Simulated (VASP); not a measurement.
A run of VASP 6.6.1 is set up as follows.

Contents of INCAR:

```
PREC = Accurate
ENCUT = 520
EDIFF = 1E-6
ISMEAR = -1
SIGMA = 0.08
LREAL = F
LASPH = T
NELM = 60
ALGO = Normal
ISIF = 2
LWAVE = F
LCHARG = F
GGA = PS
NBANDS = 19
```

Contents of KPOINTS:

```
Automatic mesh
0
Gamma
  18 18 10
```

Contents of POSCAR:

```
Zr
1.0
    3.1384033987      0.0000000000      0.0000000000
   -1.5692016994      2.7179370706      0.0000000000
    0.0000000000      0.0000000000      5.0681725615
Zr
2
Direct
    0.3333333333      0.6666666667      0.2500000000
    0.6666666667      0.3333333333      0.7500000000
```

Potentials or basis: VASP PAW PBE potentials, release 64 (Zr_sv).

Run with:

```bash
$ cat potpaw_PBE.64/Zr_sv/POTCAR > POTCAR
$ mpirun -np 1 vasp_std > vasp.out
```

Task: What does it give for the band gap on the k mesh?

Result: Zero (bands 12 and 13 overlap by 1.24 eV).

Task: What does it give for the pressure?

Result: 4.1 GPa.

Caveat: the cell stands under pressure; the PAW data sets were made with another functional, which shifts forces and pressure a little.

The PBEsol single point behind this (2 atoms in its input) took 2 min of wall time on one MPI rank of virtual AMD Turin. The host was shared with other jobs.
